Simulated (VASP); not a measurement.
A run of VASP 6.6.1 is set up as follows.

File INCAR:

```
  PREC = Accurate
  ENCUT = 400
  EDIFF = 1E-6
  ISMEAR = 0
  SIGMA = 0.04
  LREAL = F
  LASPH = T
  NELM = 120
  ALGO = Normal
  ISIF = 2
  LWAVE = F
  LCHARG = T
  LDIPOL = T
  IDIPOL = 3
  DIPOL = 0.5 0.5 0.417
  GGA = PE
  LELF = T
  LVHAR = T
  LVACPOTAV = T
  NBANDS = 18
  GGA_COMPAT = F
  NELMDL = -8
```

Contents of KPOINTS:

```
Automatic mesh
0
Gamma
  12 12 1
```

Contents of POSCAR:

```
TaS2
1.0
    3.2765012303      0.0000000000      0.0000000000
   -1.6382506152      2.8375333010      0.0000000000
    0.0000000000      0.0000000000     21.7200000000
S Ta
2 1
Direct
    0.6666666667      0.3333333333      0.3440420387
    0.6666666667      0.3333333333      0.4898840418
    0.3333333333      0.6666666667      0.4169296627
```

Potentials or basis: VASP PAW PBE potentials, release 64 (S, Ta_pv).

Run with:

```console
$ cat potpaw_PBE.64/S/POTCAR potpaw_PBE.64/Ta_pv/POTCAR > POTCAR
$ mpirun -np 1 vasp_std > vasp.out
```

Task: Predict the band gap on the k mesh.

Result: Zero (an odd number of electrons rules out a gap without spin polarisation).

Task: Estimate the largest force.

Result: 0.018 eV/Å.

Forces on the atoms (eV/Å):
```
S    0.000  0.000 -0.010
S    0.000  0.000 -0.007
Ta   0.000  0.000  0.018
```

Caveat: spin-orbit coupling is left out, which moves the levels of the heavy elements; an odd number of electrons without spin polarisation forces a metal; a magnetic or distorted state may lie lower.

Time and hardware: the PBE single point behind this (3 atoms in its input) took 64 s (wall time) on one MPI rank of Intel Xeon (Emerald Rapids). The host was shared, so the time is rough.
